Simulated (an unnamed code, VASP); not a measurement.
**Two plane-wave programs on NaBe**

Contents of INCAR:

```
PREC = Accurate
ENCUT = 600
EDIFF = 1E-7
ISMEAR = 0
SIGMA = 0.1
LREAL = False
LASPH = True
NELM = 100
ALGO = Normal
ISIF = 3
LWAVE = False
LCHARG = False
GGA = PE
IBRION = 2
NSW = 90
EDIFFG = -0.04
```

KPOINTS

```
Automatic mesh
0
Gamma
  6 6 6
```

POSCAR

```
NaBe
1.0
    2.8270964935      0.0000000000      0.0000000000
    0.0000000000      2.8270964935      0.0000000000
    0.0000000000      0.0000000000      3.7055157611
Na Be
1 1
Direct
    0.5000000000      0.5000000000      0.5000000000
    0.0000000000      0.0000000000      0.0000000000
```

Input for the unnamed code:

```yaml
crystal:
  lattice:
    - [2.8270964935, 0.0, 0.0]
    - [0.0, 2.8270964935, 0.0]
    - [0.0, 0.0, 3.7055157611]
  atoms:
    - { symbol: Na, position: [0.5, 0.5, 0.5] }
    - { symbol: Be, position: [0.0, 0.0, 0.0] }
basis:
  ecutwfc: 420
kpoints:
  mp_grid: { grid: [6, 6, 6] }
hamiltonian:
  xc: pbe
scf:
  occupations: { method: gaussian, width: 0.1 }
  lower_state_search: "off"
output:
  forces: true
  stress: true
  eigenvalues: true
relax:
  adjacent_minimum: "off"
  f_tol: 0.04
  max_steps: 70
  cell: { stress_tol: 0.4 }
```

Alike in both runs: task relaxation of cell and atoms; functional PBE; k mesh 6 × 6 × 6; occupations gaussian, width 0.1 eV; no spin polarisation.

```csv
,VASP,unnamed code
version,VASP 6.6.1,unnamed code
potentials or method,"VASP PAW PBE potentials, release 64 (Na_pv, Be), cutoff 600 eV","scalar-relativistic, plane waves, PAW"
valence electrons in the cell,9,11
```

```tsv
	VASP	unnamed code	unnamed code less VASP
gap on the k mesh at the Fermi level, each at its own relaxed structure (eV)	none	none	-
relaxed volume (Å³/atom)	18.09	17.87	-0.222
relaxed length of the cell vector where the two differ most in proportion (Å)	2.760	2.738	-0.0219
```

A gap of «none» marks a metal or a gap that the smearing closes. VASP's potentials hold 9 valence electrons a cell and the unnamed code's 11, so a difference there can come from the potentials and not from the codes.

The k mesh is coarse, so the values compare programs but aren't converged. Noted on VASP's run: the volume moved by over 15 %.

Time and hardware:

|  | unnamed code | VASP |
| --- | --- | --- |
| wall time | 14 s | not given |
| run on | 1 thread | 1 core |
| processor | Arm Neoverse V1 | Intel Xeon 8259CL |
| launch command | `dft run input.yaml --threads 1 --pin off --max-ram 2560MiB --backend cpu --events-out ev --progress --plain --runs-dir out` | `mpirun -np 1 vasp_std > vasp.out` |

Each time is that of a single run on a host shared with other jobs, which can slow it. The unnamed code's time covers its whole relaxation, of 14 steps. The unnamed code was a development build. These times show the scale of the cost.
